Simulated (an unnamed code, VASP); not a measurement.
**Two plane-wave programs on Bi3Te2S**

```
CELL_PARAMETERS angstrom
5.42967 0.00000 0.00000
0.00000 5.42967 0.00000
0.00000 0.00000 9.09637
ATOMIC_POSITIONS crystal
Bi 0.50000 0.00000 0.56666
Bi 0.00000 0.50000 0.56666
Bi 0.50000 0.50000 0.74678
Te 0.00000 0.00000 0.12398
Te 0.00000 0.00000 0.75899
S 0.00000 0.00000 0.38680
```

Alike in both runs: functional PBE; k mesh 4 × 4 × 4; occupations gaussian, width 0.1 eV; no spin polarisation.

The unnamed code relaxed the structure, and its values are those at the end. VASP's run is a single point on that final structure, the one shown.

|  | VASP | unnamed code |
| --- | --- | --- |
| version | VASP 6.6.1 | unnamed code |
| potentials or method | VASP PAW PBE potentials, release 64 (Bi_d, Te, S) | scalar-relativistic, plane waves, PAW |
| plane-wave cutoff (eV) | 520 | 420 |
| valence electrons in the cell | 63 | 83 |

|  | VASP | unnamed code | unnamed code less VASP |
| --- | --- | --- | --- |
| gap on the k mesh at the Fermi level (eV) | none | none | - |
| pressure (GPa) | -0.1 | -0.1 | +0.03 |
| rms of the force components (eV/Å) | 0.003 | 0.003 | +0.0003 |

A gap of «none» marks a metal or a gap that the smearing closes. The functional is the same, so the differences come from potentials, cutoffs and numerics. VASP's potentials hold 63 valence electrons a cell and the unnamed code's 83, so a difference there can come from the potentials and not from the codes.

Spin-orbit coupling is off throughout.

Cost of the runs:

|  | unnamed code | VASP |
| --- | --- | --- |
| wall time | 8.3 min | not given |
| run on | 1 thread | 1 core |
| processor | Arm Neoverse V1 | Intel Xeon Platinum 8259CL (Skylake/Cascade Lake) |
| launch command | `dft run input.yaml --threads 1 --pin off --max-ram 2560MiB --backend cpu --events-out ev --progress --plain --runs-dir out` | `mpirun -np 1 vasp_std > vasp.out` |

Each time is that of a single run on a host shared with other jobs, which can slow it. The unnamed code's time covers its whole relaxation, of 25 steps. The unnamed code was a development build.
